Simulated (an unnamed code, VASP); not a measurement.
Two plane-wave programs on Y2Zr

```
Y Zr
1.0
     0.00000    3.71127    3.71127
     3.71127    0.00000    3.71127
     3.71127    3.71127    0.00000
Y Zr
2 1
Direct
  0.25000 0.25000 0.25000
  0.75000 0.75000 0.75000
  0.00000 0.00000 0.00000
```

Alike in both runs: functional PBE; k mesh 4 × 4 × 4; occupations gaussian, width 0.1 eV; no spin polarisation.

The unnamed code relaxed the structure, and its values are those at the end. VASP's run is a single point on that final structure, the one shown.

|  | VASP | unnamed code |
| --- | --- | --- |
| version | VASP 6.6.1 | unnamed code |
| potentials or method | VASP PAW PBE potentials, release 64 (Y_sv, Zr_sv) | scalar-relativistic, plane waves, PAW |
| plane-wave cutoff (eV) | 520 | 420 |
| valence electrons in the cell | 34 | 34 |

|  | VASP | unnamed code | unnamed code less VASP |
| --- | --- | --- | --- |
| gap on the k mesh at the Fermi level (eV) | none | none | - |
| pressure (GPa) | 0.0 | 0.0 | +0.04 |

A gap of «none» marks a metal or a gap that the smearing closes.

The k mesh is coarse, so the values compare programs but aren't converged.

How long it took:

- unnamed code: 7.4 s of wall time on 1 thread of an Arm Neoverse V1, started by `dft run input.yaml --threads 1 --pin off --max-ram 2560MiB --backend cpu --events-out ev --progress --plain --runs-dir out`.

Each run was timed once on a host shared with other jobs, which can slow it. The unnamed code's time covers its whole relaxation, of 6 steps. The unnamed code was a development build.
